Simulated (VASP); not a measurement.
Input of a VASP 6.6.1 run:

INCAR

```
ALGO     = Normal         # electronic algorithm
EDIFF    = 1E-7           # SCF threshold, eV
EDIFFG   = -0.04          # ionic threshold
ENCUT    = 500            # plane-wave cutoff, eV
GGA      = PE             # functional
GGA_COMPAT= False        
IBRION   = 2              # ionic algorithm
ISIF     = 4              # what is computed and relaxed
ISMEAR   = 0              # smearing method
LASPH    = True           # aspherical terms in the spheres
LCHARG   = False          # write CHGCAR
LREAL    = False          # projectors in reciprocal space
LWAVE    = False          # write WAVECAR
NELM     = 120            # most SCF steps
NELMIN   = 4            
NSW      = 60             # ionic steps
PREC     = Accurate       # precision mode
SIGMA    = 0.05           # smearing width, eV
```

Contents of KPOINTS:

```
k-points
0
Gamma
  6 6 4
```

Contents of POSCAR:

```
RaB
1.0
    4.5039545077      0.0000000000      0.0000000000
   -2.2519772538      3.9005390211      0.0000000000
    0.0000000000      0.0000000000      4.0773335034
Ra B
1 1
Direct
    0.0000000000      0.0000000000      0.0000000000
    0.6666666667      0.3333333333      0.5000000000
```

Potentials or basis: VASP PAW PBE potentials, release 64 (Ra_sv, B).

The run is started by

```console
$ cat potpaw_PBE.64/Ra_sv/POTCAR potpaw_PBE.64/B/POTCAR > POTCAR
$ mpirun -np 1 vasp_std > vasp.out
```

(1) Predict the band gap on the k mesh.

Answers

(1) zero (an odd number of electrons rules out a gap without spin polarisation).

Caveat: the k points lie up to 0.39 Å⁻¹ apart in the final cell, too coarse for converged energies and pressures of a metal; spin-orbit coupling is left out, which moves the levels of the heavy elements; an odd number of electrons without spin polarisation forces a metal; a magnetic or distorted state may lie lower.

The PBE cell relaxation behind this (2 atoms in its input) took 30 s of wall time on one MPI rank of Intel Xeon 8259CL. The host was shared, so the time is rough.
